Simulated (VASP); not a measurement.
# Nb2P5 (Pnma) in VASP: a series of runs

Nb2P5 is run at these levels: PBEsol; tasks: single point, relaxation of shape and atoms at fixed volume.

Program: VASP 6.6.1. These are calculated values, not measurements. Logs are shortened: lines on timing, memory, paths and dates and some standing lists are left out, and cuts for length are marked.

## 1. The cell of the first run

Symmetry: Pnma, No. 62, orthorhombic system. The conventional cell has a = 16.754 Å, b = 3.392 Å, c = 7.932 Å, α = 90.00°, β = 90.00°, γ = 90.00°. Within 3.4 Å of Nb (site symmetry m) lie 8 P at 2.51 to 2.67 Å and 3 Nb at 2.99 to 3.39 Å. Nb (site symmetry m) has 8 P at 2.52 to 2.70 Å and 3 Nb at 2.99 to 3.39 Å within 3.4 Å. Within 3.6 Å of P (site symmetry m) lie 5 Nb at 2.64 to 2.70 Å and 10 P at 2.79 to 3.56 Å. P (site symmetry m) has 5 Nb at 2.63 to 2.66 Å and 11 P at 2.79 to 3.65 Å within 3.7 Å. P (site symmetry m) has 3 P at 2.18 to 2.26 Å and 1 Nb at 2.52 Å within 2.9 Å. P (site symmetry m) has 2 P at 2.18 to 2.23 Å and 2 Nb at 2.51 Å within 2.9 Å. P (site symmetry m) has 3 P at 2.23 to 2.64 Å and 3 Nb at 2.57 to 2.62 Å within 2.9 Å.

## 2. Single point, PBEsol

The input, INCAR:

```
PREC = Accurate
ENCUT = 520
EDIFF = 1E-6
ISMEAR = 0
SIGMA = 0.1
LREAL = Auto
LASPH = True
NELM = 80
ALGO = Normal
ISIF = 2
LWAVE = False
LCHARG = False
GGA = PS
NBANDS = 122
LUSENCCL = False
```

The input, KPOINTS:

```
regular mesh
0
Gamma
  2 10 6
```

The input, POSCAR:

```
Nb2P5
1.0
   16.7544600800      0.0000000000      0.0000000000
    0.0000000000      3.3920562700      0.0000000000
    0.0000000000      0.0000000000      7.9322825800
Nb P
8 20
Direct
    0.7734939619      0.2500000000      0.3270281367
    0.2265060381      0.7500000000      0.6729718633
    0.7265060381      0.7500000000      0.8270281367
    0.2734939619      0.2500000000      0.1729718633
    0.5952806152      0.2500000000      0.3355343373
    0.4047193848      0.7500000000      0.6644656627
    0.9047193848      0.7500000000      0.8355343373
    0.0952806152      0.2500000000      0.1644656627
    0.6854827411      0.7500000000      0.1525668834
    0.3145172589      0.2500000000      0.8474331166
    0.8145172589      0.2500000000      0.6525668834
    0.1854827411      0.7500000000      0.3474331166
    0.8153057996      0.2500000000      0.0044274736
    0.1846942004      0.7500000000      0.9955725264
    0.6846942004      0.7500000000      0.5044274736
    0.3153057996      0.2500000000      0.4955725264
    0.0404787989      0.2500000000      0.4608603115
    0.9595212011      0.7500000000      0.5391396885
    0.4595212011      0.7500000000      0.9608603115
    0.5404787989      0.2500000000      0.0391396885
    0.3835959828      0.7500000000      0.1841565995
    0.6164040172      0.2500000000      0.8158434005
    0.1164040172      0.2500000000      0.6841565995
    0.8835959828      0.7500000000      0.3158434005
    0.9783788432      0.7500000000      0.1193261468
    0.0216211568      0.2500000000      0.8806738532
    0.5216211568      0.2500000000      0.6193261468
    0.4783788432      0.7500000000      0.3806738532
```

Potentials or basis: VASP PAW PBE potentials, release 64 (Nb_sv, P).

Run with:

```bash
$ cat potpaw_PBE.64/Nb_sv/POTCAR potpaw_PBE.64/P/POTCAR > POTCAR
$ mpirun -np 1 vasp_std > vasp.out
```

OUTCAR:

```text
PREC = Accurate
   ENCUT = 520
   EDIFF = 1E-6
   ISMEAR = 0
   LREAL = Auto
   LASPH = True
   NELM = 80
   ISIF = 2
   GGA = PS

 ion  position               nearest neighbor table
   1  0.773  0.250  0.327-  24 2.51  24 2.51   9 2.64   9 2.64  13 2.65  15 2.66  15 2.66  11 2.67
                             5 2.99
   2  0.227  0.750  0.673-  23 2.51  23 2.51  10 2.64  10 2.64  14 2.65  16 2.66  16 2.66  12 2.67
                             6 2.99
   3  0.727  0.750  0.827-  22 2.51  22 2.51  11 2.64  11 2.64  15 2.65  13 2.66  13 2.66   9 2.67
                             7 2.99
   4  0.273  0.250  0.173-  21 2.51  21 2.51  12 2.64  12 2.64  16 2.65  14 2.66  14 2.66  10 2.67
                             8 2.99
   5  0.595  0.250  0.336-  20 2.52  27 2.57  28 2.62  28 2.62  15 2.63  15 2.63   9 2.70   9 2.70
                             1 2.99
   6  0.405  0.750  0.664-  19 2.52  28 2.57  27 2.62  27 2.62  16 2.63  16 2.63  10 2.70  10 2.70
                             2 2.99
   7  0.905  0.750  0.836-  18 2.52  25 2.57  26 2.62  26 2.62  13 2.63  13 2.63  11 2.70  11 2.70
                             3 2.99
   8  0.095  0.250  0.164-  17 2.52  26 2.57  25 2.62  25 2.62  14 2.63  14 2.63  12 2.70  12 2.70
                             4 2.99
   9  0.685  0.750  0.153-   1 2.64   1 2.64   3 2.67   5 2.70   5 2.70  15 2.79
[... 5 lines left out ...]
  15  0.685  0.750  0.504-   5 2.63   5 2.63   3 2.65   1 2.66   1 2.66   9 2.79
  16  0.315  0.250  0.496-   6 2.63   6 2.63   4 2.65   2 2.66   2 2.66  10 2.79
  17  0.040  0.250  0.461-  23 2.18  18 2.26  18 2.26   8 2.52
  18  0.960  0.750  0.539-  24 2.18  17 2.26  17 2.26   7 2.52
  19  0.460  0.750  0.961-  21 2.18  20 2.26  20 2.26   6 2.52
  20  0.540  0.250  0.039-  22 2.18  19 2.26  19 2.26   5 2.52
  21  0.384  0.750  0.184-  19 2.18  28 2.23   4 2.51   4 2.51
  22  0.616  0.250  0.816-  20 2.18  27 2.23   3 2.51   3 2.51
  23  0.116  0.250  0.684-  17 2.18  26 2.23   2 2.51   2 2.51
  24  0.884  0.750  0.316-  18 2.18  25 2.23   1 2.51   1 2.51
  25  0.978  0.750  0.119-  24 2.23   7 2.57   8 2.62   8 2.62  26 2.64  26 2.64
  26  0.022  0.250  0.881-  23 2.23   8 2.57   7 2.62   7 2.62  25 2.64  25 2.64
  27  0.522  0.250  0.619-  22 2.23   5 2.57   6 2.62   6 2.62  28 2.64  28 2.64
  28  0.478  0.750  0.381-  21 2.23   6 2.57   5 2.62   5 2.62  27 2.64  27 2.64

  LATTYP: Found a simple orthorhombic cell.
 ALAT       =     3.3920562700
 B/A-ratio  =     2.3384879108
 C/A-ratio  =     4.9393225661

  Lattice vectors:

 A1 = (   0.0000000000,   3.3920562700,   0.0000000000)
 A2 = (   0.0000000000,   0.0000000000,   7.9322825800)
 A3 = (  16.7544600800,   0.0000000000,   0.0000000000)

Analysis of symmetry for initial positions (statically):
=====================================================================
 Subroutine PRICEL returns:
 Original cell was already a primitive cell.

 Routine SETGRP: Setting up the symmetry group for a
 simple orthorhombic supercell.

 Subroutine GETGRP returns: Found  8 space group operations
 (whereof  2 operations were pure point group operations)
 out of a pool of  8 trial point group operations.

The static configuration has the point symmetry S_2 .
 The point group associated with its full space group is D_2h.

Analysis of symmetry for dynamics (positions and initial velocities):
=====================================================================
 Subroutine PRICEL returns:
 Original cell was already a primitive cell.

 Routine SETGRP: Setting up the symmetry group for a
 simple orthorhombic supercell.

 Subroutine GETGRP returns: Found  8 space group operations
 (whereof  2 operations were pure point group operations)
 out of a pool of  8 trial point group operations.

The dynamic configuration has the point symmetry S_2 .
 The point group associated with its full space group is D_2h.

 Subroutine INISYM returns: Found  8 space group operations
 (whereof  2 operations are pure point group operations),
 and found     1 'primitive' translations

----------------------------------------------------------------------------------------

                                     Primitive cell

  volume of cell :     450.8080

  direct lattice vectors                    reciprocal lattice vectors
    16.754460080  0.000000000  0.000000000     0.059685600  0.000000000  0.000000000
     0.000000000  3.392056270  0.000000000     0.000000000  0.294806430  0.000000000
[... 71 lines left out ...]
 Grid dimensions read from file:
 generate k-points for:    2   10    6

 Generating k-lattice:

  Cartesian coordinates                     Fractional coordinates (reciprocal lattice)
     0.029842800  0.000000000  0.000000000     0.500000000  0.000000000  0.000000000
     0.000000000  0.029480643  0.000000000     0.000000000  0.100000000  0.000000000
     0.000000000  0.000000000  0.021011186     0.000000000  0.000000000  0.166666667

  Length of vectors
     0.029842800  0.029480643  0.021011186

  Shift w.r.t. Gamma in fractional coordinates (k-lattice)
     0.000000000  0.000000000  0.000000000

 Subroutine IBZKPT returns following result:
 ===========================================

 Found     48 irreducible k-points:

 Following reciprocal coordinates:
            Coordinates               Weight
  0.000000  0.000000  0.000000      1.000000
  0.500000  0.000000  0.000000      1.000000
  0.000000  0.100000  0.000000      2.000000
  0.500000  0.100000  0.000000      2.000000
  0.000000  0.200000  0.000000      2.000000
  0.500000  0.200000  0.000000      2.000000
[... 16 lines left out ...]
  0.000000  0.500000  0.166667      2.000000
  0.500000  0.500000  0.166667      2.000000
 [... further k-points ...]
   k-points           NKPTS =     48   k-points in BZ     NKDIM =     48   number of bands    NBANDS=    122
   number of dos      NEDOS =    301   number of ions     NIONS =     28
   total plane-waves  NPLWV = 211680
   dimension x,y,z NGX =   126 NGY =   28 NGZ =   60
   dimension x,y,z NGXF=   252 NGYF=   56 NGZF=  120
   ions per type =               8  20
   NGX,Y,Z   is equivalent  to a cutoff of  12.50, 13.72, 12.57 a.u.
   NGXF,Y,Z  is equivalent  to a cutoff of  25.00, 27.45, 25.15 a.u.
 SYSTEM =  unknown system
   PREC   = accura    normal or accurate (medium, high low for compatibility)
   ISTART =      0    job   : 0-new  1-cont  2-samecut
   ICHARG =      2    charge: 1-file 2-atom 10-const
   ISPIN  =      1    spin polarized calculation?
   LNONCOLLINEAR =      F non collinear calculations
   LSORBIT =      F    spin-orbit coupling
   LASPH  =      T    aspherical Exc in radial PAW
   ENCUT  =  520.0 eV  38.22 Ry    6.18 a.u.  31.15  6.31 14.75*2*pi/ulx,y,z
   NELM   =     80;   NELMIN=  2; NELMDL= -5     # of ELM steps
   EDIFF  = 0.1E-05   stopping-criterion for ELM
   LREAL  =      T    real-space projection
   EDIFFG = 0.1E-04   stopping-criterion for IOM
   NSW    =      0    number of steps for IOM
   IBRION =     -1    ionic relax: 0-MD 1-quasi-New 2-CG
   NFREE  =      0    steps in history (QN), initial steepest desc. (CG)
   ISIF   =      2    stress and relaxation
   ISYM   =      2    0-nonsym 1-usesym 2-fastsym
   POTIM  = 0.5000    time-step for ionic-motion
   TEBEG  =    0.0;   TEEND  =   0.0 temperature during run
   PSTRESS=    0.0 pullay stress
   NELECT =     204.0000    total number of electrons
   NUPDOWN=      -1.0000    fix difference up-down
   EMIN   =  10.00;   EMAX   =-10.00  energy-range for DOS
   EFERMI =   0.00;   METHOD = LEGACY
   ISMEAR =     0;   SIGMA  =   0.10  broadening in eV -4-tet -1-fermi 0-gaus
   EFERMI_NEDOS =   21; number of points for ismear=-14 and -15
   IALGO  =     38    algorithm
   IMIX   =      4    mixing-type and parameters
     AMIX     =   0.40;   BMIX     =  1.00
     AMIX_MAG =   1.60;   BMIX_MAG =  1.00
  volume/ion in A,a.u.               =      16.10       108.65
  Fermi-wavevector in a.u.,A,eV,Ry     =   1.256862  2.375125 21.493159  1.579703
  Thomas-Fermi vector in A             =   2.390549
   LORBIT       =      0    0 simple, 1 ext, 2 COOP (PROOUT), +10 PAW based schemes
   GGA     = PS    functional components
   LHFCALC =     F    Hartree Fock is set to
   AEXX    =    0.0000 exact exchange contribution
   IVDW    =     0    specifies the selected vdW correction
   LEPSILON=     F    determine dielectric tensor
   LRPA    =     F    only Hartree local field effects (RPA)
 non-spin polarized calculation
 Gauss-broadening in eV      SIGMA  =   0.10
  energy-cutoff  :      520.00
  volume of cell :      450.81
 maximum number of plane-waves:     12180
 NGX is ok and might be reduce to   126

 number of electron     204.0000011 magnetization

 Free energy of the ion-electron system (eV)
  ---------------------------------------------------
  ext. energy  EPLUGINS =         0.00000000
  ---------------------------------------------------
  free energy    TOTEN  =      -221.48265831 eV

  energy without entropy =     -221.42580665  energy(sigma->0) =     -221.45423248

 E-fermi :   9.8938     XC(G=0): -11.5740

 val. band max:        9.8931431377   @ k =   0.0000   0.2000   0.3333
 cond. band min:       9.8981826650   @ k =   0.0000   0.5000   0.0000
 fundamental gap:      0.0050395273
 Fermi energy:         9.8937872570

 k-point     1 :       0.0000    0.0000    0.0000
  band No.  band energies     occupation
      1     -45.3041      2.00000
      2     -45.3039      2.00000
      3     -45.3037      2.00000
      4     -45.3035      2.00000
      5     -45.2461      2.00000
      6     -45.2460      2.00000
[... 2797 lines left out ...]
    113      11.7578      0.00000
    114      11.7578      0.00000

 [... further k-points ...]

 [bands above 114 left out]

------------------------ aborting loop because EDIFF is reached ----------------------------------------

  FORCE on cell =-STRESS in cart. coord.  units (eV):
  Direction    XX          YY          ZZ          XY          YZ          ZX
  --------------------------------------------------------------------------------------
  -------------------------------------------------------------------------------------
  Total      -12.6342251    -17.5795841    -13.5664144      0.0000000      0.0000000      0.0000000
  in kB      -44.9021908    -62.4780571    -48.2152030      0.0000000      0.0000000      0.0000000
  external PRESSURE =     -51.8651503 kB  Pullay stress =       0.0000000 kB

 VOLUME and BASIS-vectors are now :
 -----------------------------------------------------------------------------
  energy-cutoff  :      520.00
  volume of cell :      450.81
      direct lattice vectors                 reciprocal lattice vectors
    16.754460080  0.000000000  0.000000000     0.059685600  0.000000000  0.000000000
     0.000000000  3.392056270  0.000000000     0.000000000  0.294806430  0.000000000
     0.000000000  0.000000000  7.932282580     0.000000000  0.000000000  0.126067117

 POSITION                                       TOTAL-FORCE (eV/Angst)
 -----------------------------------------------------------------------------------
     12.95947      0.84801      2.59408        -0.012101      0.000000     -0.004146
      3.79499      2.54404      5.33820         0.012101     -0.000000      0.004146
     12.17222      2.54404      6.56022         0.012101      0.000000     -0.004146
      4.58224      0.84801      1.37206        -0.012101      0.000000      0.004146
      9.97361      0.84801      2.66155         0.004951     -0.000000      0.003722
      6.78085      2.54404      5.27073        -0.004951     -0.000000     -0.003722
[... 20 lines left out ...]
      8.73948      0.84801      4.91267         0.003252     -0.000000      0.010531
      8.01498      2.54404      3.01961        -0.003252     -0.000000     -0.010531
 -----------------------------------------------------------------------------------
    total drift:                                0.000000      0.000000     -0.000000

  FREE ENERGIE OF THE ION-ELECTRON SYSTEM (eV)
  ---------------------------------------------------
  free  energy   TOTEN  =      -221.4826583125 eV

  energy  without entropy=     -221.4258066504  energy(sigma->0) =     -221.45423248
```

Run time: 17 min. Hardware: 1 × NVIDIA H100 80GB with 1 thread of AMD EPYC 7R13 (Zen 3), shared host; peak memory 2.5 GiB.

Results:

| Property | Result |
| --- | --- |
| Free energy | -221.4827 eV |
| Pressure | -5.2 GPa |
| Largest force | 0.017 eV/Å |
| Band gap on the k mesh | zero (bands 102 and 103 overlap by 0.66 eV) |

Forces in eV/Å, atoms in the order of the input:
```
Nb  -0.012  0.000 -0.004
Nb   0.012  0.000  0.004
Nb   0.012  0.000 -0.004
Nb  -0.012  0.000  0.004
Nb   0.005  0.000  0.004
Nb  -0.005  0.000 -0.004
Nb  -0.005  0.000  0.004
Nb   0.005  0.000 -0.004
P    0.004  0.000  0.010
P   -0.004  0.000 -0.010
P   -0.004  0.000  0.010
P    0.004  0.000 -0.010
P   -0.001  0.000 -0.008
P    0.001  0.000  0.008
P    0.001  0.000 -0.008
P   -0.001  0.000  0.008
P   -0.008  0.000  0.015
P    0.008  0.000 -0.015
P    0.008  0.000  0.015
P   -0.008  0.000 -0.015
P    0.009  0.000 -0.008
P   -0.009  0.000  0.008
P   -0.009  0.000 -0.008
P    0.009  0.000  0.008
P   -0.003  0.000  0.011
P    0.003  0.000 -0.011
P    0.003  0.000  0.011
P   -0.003  0.000 -0.011
```

Levels at points of the mesh, in eV from the Fermi level:
| k point | band 100 | band 101 | band 102 | band 103 | band 104 | band 105 |
| --- | --- | --- | --- | --- | --- | --- |
| (0.00, 0.00, 0.00) | -0.58 | -0.52 | -0.22 | 0.04 | 0.04 | 0.18 |
| (0.50, 0.00, 0.00) | -0.72 | -0.51 | -0.51 | 0.20 | 0.20 | 0.21 |
| (0.00, 0.50, 0.00) | -1.68 | 0.00 | 0.00 | 0.58 | 0.58 | 0.85 |
| (0.50, 0.50, 0.00) | -1.73 | 0.33 | 0.33 | 0.33 | 0.33 | 0.98 |
| (0.00, 0.00, 0.50) | -1.07 | -0.50 | -0.50 | -0.06 | -0.06 | 0.31 |
| (0.50, 0.00, 0.50) | -0.97 | -0.66 | -0.66 | 0.16 | 0.16 | 0.17 |
| (0.00, 0.50, 0.50) | -1.68 | -0.36 | -0.36 | 0.36 | 0.36 | 0.43 |
| (0.50, 0.50, 0.50) | -1.75 | 0.14 | 0.14 | 0.14 | 0.14 | 0.42 |

Caveat: the cell stands under tension; the PAW data sets were made with another functional, which shifts forces and pressure a little.

(Part 1 of 2 ends here.)
